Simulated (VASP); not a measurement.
Ca2C, 3 atoms in the cell. Symmetry: Fm-3m, No. 225, cubic system. The conventional cell has a = 6.382 Å, b = 6.382 Å, c = 6.382 Å, α = 90.00°, β = 90.00°, γ = 90.00°. Within 3.6 Å of C (site symmetry m-3m) lie 8 Ca at 2.76 Å. Ca (site symmetry -43m) has 4 C at 2.76 Å and 6 Ca at 3.19 Å within 3.6 Å.  This cell differs from its parent crystal: strain +2.0%.

| Property | Result |
| --- | --- |
| Program | VASP 6.6.1 |
| Task | single point |
| Functional | PBE |
| Potentials or basis | VASP PAW PBE potentials, release 64 (C, Ca_sv) |
| Cutoff | 520 eV |
| k mesh | 8 × 8 × 8 |
| Occupations | fermi-dirac, width 0.02 eV |
| Spin | no spin polarisation |
| Dipole correction | no |
| Further INCAR settings | ALGO = Normal; EDIFF = 1e-06; NBANDS = 19 |

Potentials or basis: VASP PAW PBE potentials, release 64 (C, Ca_sv).

The run is started by

```sh
$ cat potpaw_PBE.64/C/POTCAR potpaw_PBE.64/Ca_sv/POTCAR > POTCAR
$ mpirun -np 1 vasp_std > vasp.out
```

Hardware: 1 thread of AMD EPYC 7R43 64-Core Processor (Zen 3), on a shared host.

Q: Estimate the wall time of this run.

A: Run time: 110 s on 1 thread of AMD EPYC 7R43 64-Core Processor (Zen 3) (shared host), peak memory 0.17 GiB. Counts: scf iterations 14, k points 29.
